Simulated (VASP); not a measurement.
# Al (P6_3/mmc) in VASP: single point with LDA

Aim: the single point of Al with LDA.

Program: VASP 6.6.1. These are calculated values, not measurements. Logs are shortened: lines on timing, memory, paths and dates and some standing lists are left out, and cuts for length are marked.

## Step 1: The cell of the first run

It takes space group P6_3/mmc (No. 194, hexagonal). The conventional cell has a = 2.739 Å, b = 2.739 Å, c = 4.920 Å, α = 90.00°, β = 90.00°, γ = 120.00°. Within 3.6 Å of Al (site symmetry -6m2) lie 12 Al at 2.74 to 2.92 Å.

This isn't the form of Al at room conditions, which is fcc.

## Step 2: Single point, LDA

File INCAR:

```
PREC = Accurate ; ENCUT = 500
EDIFF = 1E-6 ; ISMEAR = 0
SIGMA = 0.15 ; LREAL = False
LASPH = True ; NELM = 120
ALGO = Normal ; ISIF = 2
LWAVE = False ; LCHARG = False
NBANDS = 10 ; GGA_COMPAT = False
```

File KPOINTS:

```
regular mesh
0
Gamma
  18 18 10
```

File POSCAR:

```
Al
1.0
    2.7394000000      0.0000000000      0.0000000000
   -1.3697000000      2.3723899911      0.0000000000
    0.0000000000      0.0000000000      4.9205000000
Al
2
Direct
    0.6666666667      0.3333333333      0.7500000000
    0.3333333333      0.6666666667      0.2500000000
```

Potentials or basis: VASP PAW LDA potentials, release 64 (Al).

Launch:

```sh
$ cat potpaw_LDA.64/Al/POTCAR > POTCAR
$ mpirun -np 1 vasp_std > vasp.out
```

OUTCAR:

```text
PREC = Accurate
   ENCUT = 500
   EDIFF = 1E-6
   ISMEAR = 0
   LREAL = False
   LASPH = True
   NELM = 120
   ISIF = 2

 ion  position               nearest neighbor table
   1  0.667  0.333  0.750-   2 2.92   2 2.92   2 2.92   2 2.92   2 2.92   2 2.92
   2  0.333  0.667  0.250-   1 2.92   1 2.92   1 2.92   1 2.92   1 2.92   1 2.92

  LATTYP: Found a hexagonal cell.
 ALAT       =     2.7394000000
 C/A-ratio  =     1.7961962474

  Lattice vectors:

 A1 = (   2.7394000000,   0.0000000000,   0.0000000000)
 A2 = (  -1.3697000000,   2.3723899911,   0.0000000000)
 A3 = (   0.0000000000,   0.0000000000,   4.9205000000)

Analysis of symmetry for initial positions (statically):
=====================================================================
 Subroutine PRICEL returns:
 Original cell was already a primitive cell.

 Routine SETGRP: Setting up the symmetry group for a
 hexagonal supercell.

 Subroutine GETGRP returns: Found 24 space group operations
 (whereof 12 operations were pure point group operations)
 out of a pool of 24 trial point group operations.

The static configuration has the point symmetry D_3d.
 The point group associated with its full space group is D_6h.

Analysis of symmetry for dynamics (positions and initial velocities):
=====================================================================
 Subroutine PRICEL returns:
 Original cell was already a primitive cell.

 Routine SETGRP: Setting up the symmetry group for a
 hexagonal supercell.

 Subroutine GETGRP returns: Found 24 space group operations
 (whereof 12 operations were pure point group operations)
 out of a pool of 24 trial point group operations.

The dynamic configuration has the point symmetry D_3d.
 The point group associated with its full space group is D_6h.

 Subroutine INISYM returns: Found 24 space group operations
 (whereof 12 operations are pure point group operations),
 and found     1 'primitive' translations

----------------------------------------------------------------------------------------

                                     Primitive cell

  volume of cell :      31.9780

  direct lattice vectors                    reciprocal lattice vectors
     2.739400000  0.000000000  0.000000000     0.365043440  0.210757928  0.000000000
    -1.369700000  2.372389991  0.000000000     0.000000000  0.421515857  0.000000000
     0.000000000  0.000000000  4.920500000     0.000000000  0.000000000  0.203231379

  length of vectors
     2.739400000  2.739400000  4.920500000     0.421515857  0.421515857  0.203231379

  position of ions in fractional coordinates (direct lattice)
     0.666666667  0.333333333  0.750000000
     0.333333333  0.666666667  0.250000000

  ion indices of the primitive-cell ions
   primitive index   ion index
                 1           1
                 2           2

----------------------------------------------------------------------------------------

 KPOINTS: regular mesh

Automatic generation of k-mesh.
 Grid dimensions read from file:
 generate k-points for:   18   18   10

 Generating k-lattice:

  Cartesian coordinates                     Fractional coordinates (reciprocal lattice)
     0.020280191  0.011708774  0.000000000     0.055555556  0.000000000  0.000000000
     0.000000000  0.023417548  0.000000000     0.000000000  0.055555556  0.000000000
     0.000000000  0.000000000  0.020323138     0.000000000  0.000000000  0.100000000

  Length of vectors
     0.023417548  0.023417548  0.020323138

  Shift w.r.t. Gamma in fractional coordinates (k-lattice)
     0.000000000  0.000000000  0.000000000

 Subroutine IBZKPT returns following result:
 ===========================================

 Found    222 irreducible k-points:

 Following reciprocal coordinates:
            Coordinates               Weight
  0.000000  0.000000  0.000000      1.000000
  0.055556  0.000000  0.000000      6.000000
  0.111111  0.000000  0.000000      6.000000
  0.166667  0.000000  0.000000      6.000000
  0.222222  0.000000  0.000000      6.000000
  0.277778  0.000000  0.000000      6.000000
[... 16 lines left out ...]
  0.333333  0.111111  0.000000     12.000000
  0.388889  0.111111  0.000000     12.000000
 [... further k-points ...]
   k-points           NKPTS =    222   k-points in BZ     NKDIM =    222   number of bands    NBANDS=     10
   number of dos      NEDOS =    301   number of ions     NIONS =      2
   total plane-waves  NPLWV =  14400
   dimension x,y,z NGX =    20 NGY =   20 NGZ =   36
   dimension x,y,z NGXF=    40 NGYF=   40 NGZF=   72
   ions per type =               2
   NGX,Y,Z   is equivalent  to a cutoff of  12.14, 12.14, 12.16 a.u.
   NGXF,Y,Z  is equivalent  to a cutoff of  24.27, 24.27, 24.33 a.u.
 SYSTEM =  unknown system
   PREC   = accura    normal or accurate (medium, high low for compatibility)
   ISTART =      0    job   : 0-new  1-cont  2-samecut
   ICHARG =      2    charge: 1-file 2-atom 10-const
   ISPIN  =      1    spin polarized calculation?
   LNONCOLLINEAR =      F non collinear calculations
   LSORBIT =      F    spin-orbit coupling
   LASPH  =      T    aspherical Exc in radial PAW
   ENCUT  =  500.0 eV  36.75 Ry    6.06 a.u.   4.99  4.99  8.97*2*pi/ulx,y,z
   NELM   =    120;   NELMIN=  2; NELMDL= -5     # of ELM steps
   EDIFF  = 0.1E-05   stopping-criterion for ELM
   LREAL  =      F    real-space projection
   EDIFFG = 0.1E-04   stopping-criterion for IOM
   NSW    =      0    number of steps for IOM
   IBRION =     -1    ionic relax: 0-MD 1-quasi-New 2-CG
   NFREE  =      0    steps in history (QN), initial steepest desc. (CG)
   ISIF   =      2    stress and relaxation
   ISYM   =      2    0-nonsym 1-usesym 2-fastsym
   POTIM  = 0.5000    time-step for ionic-motion
   TEBEG  =    0.0;   TEEND  =   0.0 temperature during run
   PSTRESS=    0.0 pullay stress
   NELECT =       6.0000    total number of electrons
   NUPDOWN=      -1.0000    fix difference up-down
   EMIN   =  10.00;   EMAX   =-10.00  energy-range for DOS
   EFERMI =   0.00;   METHOD = LEGACY
   ISMEAR =     0;   SIGMA  =   0.15  broadening in eV -4-tet -1-fermi 0-gaus
   EFERMI_NEDOS =   21; number of points for ismear=-14 and -15
   IALGO  =     38    algorithm
   IMIX   =      4    mixing-type and parameters
     AMIX     =   0.40;   BMIX     =  1.00
     AMIX_MAG =   1.60;   BMIX_MAG =  1.00
  volume/ion in A,a.u.               =      15.99       107.90
  Fermi-wavevector in a.u.,A,eV,Ry     =   0.937220  1.771089 11.951110  0.878382
  Thomas-Fermi vector in A             =   2.064309
   LORBIT       =      0    0 simple, 1 ext, 2 COOP (PROOUT), +10 PAW based schemes
   GGA     = CA    functional components
   LHFCALC =     F    Hartree Fock is set to
   AEXX    =    0.0000 exact exchange contribution
   IVDW    =     0    specifies the selected vdW correction
   LEPSILON=     F    determine dielectric tensor
   LRPA    =     F    only Hartree local field effects (RPA)
 non-spin polarized calculation
 Gauss-broadening in eV      SIGMA  =   0.15
  energy-cutoff  :      500.00
  volume of cell :       31.98
 maximum number of plane-waves:       837
 NGX is ok and might be reduce to    20

 number of electron       6.0000000 magnetization

 Free energy of the ion-electron system (eV)
  ---------------------------------------------------
  ext. energy  EPLUGINS =         0.00000000
  ---------------------------------------------------
  free energy    TOTEN  =        -8.29082345 eV

  energy without entropy =       -8.28202333  energy(sigma->0) =       -8.28642339

 E-fermi :   8.0880     XC(G=0): -10.4561

 val. band max:        8.0687748759   @ k =   0.2778   0.2222   0.4000
 cond. band min:       8.0992867859   @ k =   0.3333   0.0556   0.4000
 fundamental gap:      0.0305119100
 Fermi energy:         8.0880390411

 k-point     1 :       0.0000    0.0000    0.0000
  band No.  band energies     occupation
      1      -3.2067      2.00000
      2       2.5279      2.00000
      3       2.9938      2.00000
      4      18.7030      0.00000
      5      19.6170      0.00000
      6      20.4230      0.00000
      7      20.4230      0.00000
      8      20.4504      0.00000
      9      20.4504      0.00000
     10      23.7191      0.00000

 k-point     2 :       0.0556    0.0000    0.0000
  band No.  band energies     occupation
      1      -3.1258      2.00000
      2       2.6072      2.00000
      3       3.0693      2.00000
      4      18.2485      0.00000
      5      19.0907      0.00000
      6      19.2958      0.00000
      7      19.6742      0.00000
      8      20.7671      0.00000
      9      21.6779      0.00000
     10      23.2658      0.00000

 k-point     3 :       0.1111    0.0000    0.0000
  band No.  band energies     occupation
      1      -2.8833      2.00000
      2       2.8443      2.00000
      3       3.2960      2.00000
      4      16.2631      0.00000
      5      18.2849      0.00000
      6      18.7707      0.00000
      7      19.8305      0.00000
      8      19.9168      0.00000
      9      21.9839      0.00000
     10      22.2727      0.00000

 k-point     4 :       0.1667    0.0000    0.0000
  band No.  band energies     occupation
      1      -2.4800      2.00000
      2       3.2367      2.00000
      3       3.6738      2.00000
      4      14.0954      0.00000
      5      17.4087      0.00000
      6      18.1377      0.00000
      7      18.8326      0.00000
      8      19.6755      0.00000
      9      20.5198      0.00000
     10      21.2149      0.00000
[... 222 lines left out ...]
 k-point    22 :       0.2778    0.1111    0.0000
  band No.  band energies     occupation
      1      -0.0877      2.00000
      2       5.4624      2.00000
      3       5.9396      2.00000
      4       8.4259      0.00145
      5      12.1238      0.00000
      6      14.0810      0.00000
      7      14.1403      0.00000
      8      17.6236      0.00000
      9      18.3564      0.00000
     10      20.2542      0.00000

 k-point    23 :       0.3333    0.1111    0.0000
  band No.  band energies     occupation
      1       0.9344      2.00000
      2       5.9411      2.00000
      3       6.9173      2.00000
      4       7.1804      2.00000
      5      11.3395      0.00000
      6      12.4258      0.00000
      7      12.9165      0.00000
      8      17.3234      0.00000
      9      17.9593      0.00000
     10      20.0023      0.00000

 k-point    24 :       0.3889    0.1111    0.0000
  band No.  band energies     occupation
      1       2.1015      2.00000
      2       4.8075      2.00000
      3       7.7921      1.99473
      4       8.0292      1.42085
      5      10.2473      0.00000
      6      10.8673      0.00000
      7      12.3436      0.00000
      8      17.1390      0.00000
      9      17.7229      0.00000
     10      19.8345      0.00000

 [... further k-points ...]

------------------------ aborting loop because EDIFF is reached ----------------------------------------

  FORCE on cell =-STRESS in cart. coord.  units (eV):
  Direction    XX          YY          ZZ          XY          YZ          ZX
  --------------------------------------------------------------------------------------
  -------------------------------------------------------------------------------------
  Total        0.5345033      0.5345033     -0.6648367      0.0000000      0.0000000      0.0000000
  in kB       26.7799787     26.7799787    -33.3100122      0.0000000      0.0000000      0.0000000
  external PRESSURE =       6.7499818 kB  Pullay stress =       0.0000000 kB

 VOLUME and BASIS-vectors are now :
 -----------------------------------------------------------------------------
  energy-cutoff  :      500.00
  volume of cell :       31.98
      direct lattice vectors                 reciprocal lattice vectors
     2.739400000  0.000000000  0.000000000     0.365043440  0.210757928  0.000000000
    -1.369700000  2.372389991  0.000000000     0.000000000  0.421515857  0.000000000
     0.000000000  0.000000000  4.920500000     0.000000000  0.000000000  0.203231379

 POSITION                                       TOTAL-FORCE (eV/Angst)
 -----------------------------------------------------------------------------------
      1.36970      0.79080      3.69037         0.000000     -0.000000      0.000000
     -0.00000      1.58159      1.23012        -0.000000      0.000000      0.000000
 -----------------------------------------------------------------------------------
    total drift:                                0.000000     -0.000000      0.000000

  FREE ENERGIE OF THE ION-ELECTRON SYSTEM (eV)
  ---------------------------------------------------
  free  energy   TOTEN  =        -8.2908234524 eV

  energy  without entropy=       -8.2820233311  energy(sigma->0) =       -8.28642339
```

Wall time 27 s (1 thread of Intel Xeon 8481C, shared host); peak memory 0.16 GiB.

What came out:

```yaml
Free_energy: -8.2908 eV
Pressure: 0.7 GPa
Band_gap_on_the_k_mesh: zero (bands 3 and 4 overlap by 6.44 eV)
```

Caveat: the stress differs along the axes, from -3 to 3 GPa.

The gap in the log of VASP goes by the Fermi energy; the results here count the filled bands.